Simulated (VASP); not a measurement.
# BaO (Fm-3m) in VASP: further runs, part 2 of 2

VASP 6.6.1. The steps go on from the part before.

## (3) Single point, LDA (volume scaled by 0.99)

File INCAR:

```
PREC = Accurate ; ENCUT = 600
EDIFF = 1E-6 ; ISMEAR = -1
SIGMA = 0.02 ; LREAL = False
LASPH = True ; NELM = 120
ALGO = Normal ; ISIF = 2
LWAVE = False ; LCHARG = True
LELF = True ; LVHAR = True
NBANDS = 15 ; GGA_COMPAT = False
```

File KPOINTS:

```
regular mesh
0
Gamma
  8 8 8
```

File POSCAR:

```
BaO
1.0
    0.0000000000      2.7408026069      2.7408026069
    2.7408026069      0.0000000000      2.7408026069
    2.7408026069      2.7408026069      0.0000000000
Ba O
1 1
Direct
    0.0000000000      0.0000000000      0.0000000000
    0.5000000000      0.5000000000      0.5000000000
```

Potentials or basis: VASP PAW LDA potentials, release 64 (Ba_sv, O).

Launch:

```
cat potpaw_LDA.64/Ba_sv/POTCAR potpaw_LDA.64/O/POTCAR > POTCAR
mpirun -np 1 vasp_std > vasp.out
```

OUTCAR:

```text
PREC = Accurate
   ENCUT = 600
   EDIFF = 1E-6
   ISMEAR = -1
   LREAL = False
   LASPH = True
   NELM = 120
   ISIF = 2

 ion  position               nearest neighbor table
   1  0.000  0.000  0.000-   2 2.74   2 2.74   2 2.74   2 2.74   2 2.74   2 2.74
   2  0.500  0.500  0.500-   1 2.74   1 2.74   1 2.74   1 2.74   1 2.74   1 2.74

  LATTYP: Found a face centered cubic cell.
 ALAT       =     5.4816052138

  Lattice vectors:

 A1 = (   0.0000000000,   2.7408026069,   2.7408026069)
 A2 = (   2.7408026069,   0.0000000000,   2.7408026069)
 A3 = (   2.7408026069,   2.7408026069,   0.0000000000)

Analysis of symmetry for initial positions (statically):
=====================================================================
 Subroutine PRICEL returns:
 Original cell was already a primitive cell.

 Routine SETGRP: Setting up the symmetry group for a
 face centered cubic supercell.

 Subroutine GETGRP returns: Found 48 space group operations
 (whereof 48 operations were pure point group operations)
 out of a pool of 48 trial point group operations.

The static configuration has the point symmetry O_h .

Analysis of symmetry for dynamics (positions and initial velocities):
=====================================================================
 Subroutine PRICEL returns:
 Original cell was already a primitive cell.

 Routine SETGRP: Setting up the symmetry group for a
 face centered cubic supercell.

 Subroutine GETGRP returns: Found 48 space group operations
 (whereof 48 operations were pure point group operations)
 out of a pool of 48 trial point group operations.

The dynamic configuration has the point symmetry O_h .

 Subroutine INISYM returns: Found 48 space group operations
 (whereof 48 operations are pure point group operations),
 and found     1 'primitive' translations

----------------------------------------------------------------------------------------

                                     Primitive cell

  volume of cell :      41.1778

  direct lattice vectors                    reciprocal lattice vectors
     0.000000000  2.740802607  2.740802607    -0.182428315  0.182428315  0.182428315
     2.740802607  0.000000000  2.740802607     0.182428315 -0.182428315  0.182428315
     2.740802607  2.740802607  0.000000000     0.182428315  0.182428315 -0.182428315

  length of vectors
     3.876080218  3.876080218  3.876080218     0.315975109  0.315975109  0.315975109

  position of ions in fractional coordinates (direct lattice)
     0.000000000  0.000000000  0.000000000
     0.500000000  0.500000000  0.500000000

  ion indices of the primitive-cell ions
   primitive index   ion index
                 1           1
                 2           2

----------------------------------------------------------------------------------------

 KPOINTS: regular mesh

Automatic generation of k-mesh.
 Grid dimensions read from file:
 generate k-points for:    8    8    8

 Generating k-lattice:

  Cartesian coordinates                     Fractional coordinates (reciprocal lattice)
    -0.022803539  0.022803539  0.022803539     0.125000000  0.000000000  0.000000000
     0.022803539 -0.022803539  0.022803539     0.000000000  0.125000000  0.000000000
     0.022803539  0.022803539 -0.022803539     0.000000000  0.000000000  0.125000000

  Length of vectors
     0.039496889  0.039496889  0.039496889

  Shift w.r.t. Gamma in fractional coordinates (k-lattice)
     0.000000000  0.000000000  0.000000000

 Subroutine IBZKPT returns following result:
 ===========================================

 Found     29 irreducible k-points:

 Following reciprocal coordinates:
            Coordinates               Weight
  0.000000  0.000000  0.000000      1.000000
  0.125000  0.000000  0.000000      8.000000
  0.250000  0.000000  0.000000      8.000000
  0.375000  0.000000  0.000000      8.000000
  0.500000  0.000000  0.000000      4.000000
  0.125000  0.125000  0.000000      6.000000
[... 16 lines left out ...]
  0.500000  0.250000  0.125000     48.000000
 -0.375000  0.250000  0.125000     24.000000
 [... further k-points ...]
   k-points           NKPTS =     29   k-points in BZ     NKDIM =     29   number of bands    NBANDS=     15
   number of dos      NEDOS =    301   number of ions     NIONS =      2
   total plane-waves  NPLWV =  32768
   dimension x,y,z NGX =    32 NGY =   32 NGZ =   32
   dimension x,y,z NGXF=    64 NGYF=   64 NGZF=   64
   ions per type =               1   1
   NGX,Y,Z   is equivalent  to a cutoff of  13.72, 13.72, 13.72 a.u.
   NGXF,Y,Z  is equivalent  to a cutoff of  27.45, 27.45, 27.45 a.u.
 SYSTEM =  unknown system
   PREC   = accura    normal or accurate (medium, high low for compatibility)
   ISTART =      0    job   : 0-new  1-cont  2-samecut
   ICHARG =      2    charge: 1-file 2-atom 10-const
   ISPIN  =      1    spin polarized calculation?
   LNONCOLLINEAR =      F non collinear calculations
   LSORBIT =      F    spin-orbit coupling
   LASPH  =      T    aspherical Exc in radial PAW
   ENCUT  =  600.0 eV  44.10 Ry    6.64 a.u.   7.74  7.74  7.74*2*pi/ulx,y,z
   NELM   =    120;   NELMIN=  2; NELMDL= -5     # of ELM steps
   EDIFF  = 0.1E-05   stopping-criterion for ELM
   LREAL  =      F    real-space projection
   EDIFFG = 0.1E-04   stopping-criterion for IOM
   NSW    =      0    number of steps for IOM
   IBRION =     -1    ionic relax: 0-MD 1-quasi-New 2-CG
   NFREE  =      0    steps in history (QN), initial steepest desc. (CG)
   ISIF   =      2    stress and relaxation
   ISYM   =      2    0-nonsym 1-usesym 2-fastsym
   POTIM  = 0.5000    time-step for ionic-motion
   TEBEG  =    0.0;   TEEND  =   0.0 temperature during run
   PSTRESS=    0.0 pullay stress
   NELECT =      16.0000    total number of electrons
   NUPDOWN=      -1.0000    fix difference up-down
   EMIN   =  10.00;   EMAX   =-10.00  energy-range for DOS
   EFERMI =   0.00;   METHOD = LEGACY
   ISMEAR =    -1;   SIGMA  =   0.02  broadening in eV -4-tet -1-fermi 0-gaus
   EFERMI_NEDOS =   21; number of points for ismear=-14 and -15
   IALGO  =     38    algorithm
   IMIX   =      4    mixing-type and parameters
     AMIX     =   0.40;   BMIX     =  1.00
     AMIX_MAG =   1.60;   BMIX_MAG =  1.00
  volume/ion in A,a.u.               =      20.59       138.94
  Fermi-wavevector in a.u.,A,eV,Ry     =   1.194613  2.257490 19.416862  1.427099
  Thomas-Fermi vector in A             =   2.330598
   LORBIT       =      0    0 simple, 1 ext, 2 COOP (PROOUT), +10 PAW based schemes
   GGA     = CA    functional components
   LHFCALC =     F    Hartree Fock is set to
   AEXX    =    0.0000 exact exchange contribution
   IVDW    =     0    specifies the selected vdW correction
   LEPSILON=     F    determine dielectric tensor
   LRPA    =     F    only Hartree local field effects (RPA)
 non-spin polarized calculation
  energy-cutoff  :      600.00
  volume of cell :       41.18
 maximum number of plane-waves:      1387
   NGX = 15   NGY = 15   NGZ = 15

 number of electron      15.9999997 magnetization

 Free energy of the ion-electron system (eV)
  ---------------------------------------------------
  ext. energy  EPLUGINS =         0.00000000
  ---------------------------------------------------
  free energy    TOTEN  =       -13.11263224 eV

  energy without entropy =      -13.11263224  energy(sigma->0) =      -13.11263224

 E-fermi :   2.2323     XC(G=0): -10.2115

 val. band max:        1.7640005158   @ k =   0.5000   0.5000   0.0000
 cond. band min:       3.4706839680   @ k =   0.5000   0.5000   0.0000
 fundamental gap:      1.7066834522
 Fermi energy:         2.2322805865

 k-point     1 :       0.0000    0.0000    0.0000
  band No.  band energies     occupation
      1     -23.9998      2.00000
      2     -13.0277      2.00000
      3      -8.4470      2.00000
      4      -8.4470      2.00000
      5      -8.4470      2.00000
      6       1.3138      2.00000
      7       1.3138      2.00000
      8       1.3138      2.00000
      9       5.2172      0.00000
     10       6.3389      0.00000
     11       6.3389      0.00000
     12       6.3389      0.00000
     13       8.7341      0.00000
     14       8.7341      0.00000
     15      11.4535      0.00000
[... 397 lines left out ...]
 k-point    24 :      -0.3750    0.2500    0.1250
  band No.  band energies     occupation
      1     -23.6534      2.00000
      2     -13.7083      2.00000
      3      -9.1620      2.00000
      4      -9.1393      2.00000
      5      -8.5506      2.00000
      6       0.0428      2.00000
      7       0.7251      2.00000
      8       0.7910      2.00000
      9       6.5131      0.00000
     10       7.1338      0.00000
     11       9.7093      0.00000
     12       9.7584      0.00000
     13      12.0561      0.00000
     14      13.6342      0.00000
     15      13.9576      0.00000

 [... further k-points ...]
[... 5 lines left out ...]
  --------------------------------------------------------------------------------------
  -------------------------------------------------------------------------------------
  Total       -0.0394557     -0.0394557     -0.0394557     -0.0000000      0.0000000      0.0000000
  in kB       -1.5351703     -1.5351703     -1.5351703     -0.0000000      0.0000000      0.0000000
  external PRESSURE =      -1.5351703 kB  Pullay stress =       0.0000000 kB

 VOLUME and BASIS-vectors are now :
 -----------------------------------------------------------------------------
  energy-cutoff  :      600.00
  volume of cell :       41.18
      direct lattice vectors                 reciprocal lattice vectors
     0.000000000  2.740802607  2.740802607    -0.182428315  0.182428315  0.182428315
     2.740802607  0.000000000  2.740802607     0.182428315 -0.182428315  0.182428315
     2.740802607  2.740802607  0.000000000     0.182428315  0.182428315 -0.182428315

 POSITION                                       TOTAL-FORCE (eV/Angst)
 -----------------------------------------------------------------------------------
      0.00000      0.00000      0.00000        -0.000000      0.000000     -0.000000
      2.74080      2.74080      2.74080         0.000000     -0.000000      0.000000
 -----------------------------------------------------------------------------------
    total drift:                                0.000000     -0.000000      0.000000

  FREE ENERGIE OF THE ION-ELECTRON SYSTEM (eV)
  ---------------------------------------------------
  free  energy   TOTEN  =       -13.1126322425 eV

  energy  without entropy=      -13.1126322425  energy(sigma->0) =      -13.11263224
```

stdout:

```text
POSCAR found type information on POSCAR BaO
 POSCAR found :  2 types and       2 ions
 scaLAPACK will be used
 LDA part: xc-table for (Slater(with rela. corr.)+CA(PZ))
 , standard interpolation
 POSCAR, INCAR and KPOINTS ok, starting setup
 FFT: planning ... GRIDC
 FFT: planning ... GRID_SOFT
 FFT: planning ... GRID
 WAVECAR not read
 entering main loop
```

It took 30 s on 1 thread of Intel Xeon 8259CL, shared host; peak memory 0.16 GiB.

What came out:

| Quantity | Value |
| --- | --- |
| Free energy | -13.1126 eV |
| Pressure | -0.2 GPa |
| Band gap on the k mesh | 1.71 eV, direct |

Caveat: spin-orbit coupling is left out, which moves the levels of the heavy elements. A k mesh can miss the band edges.
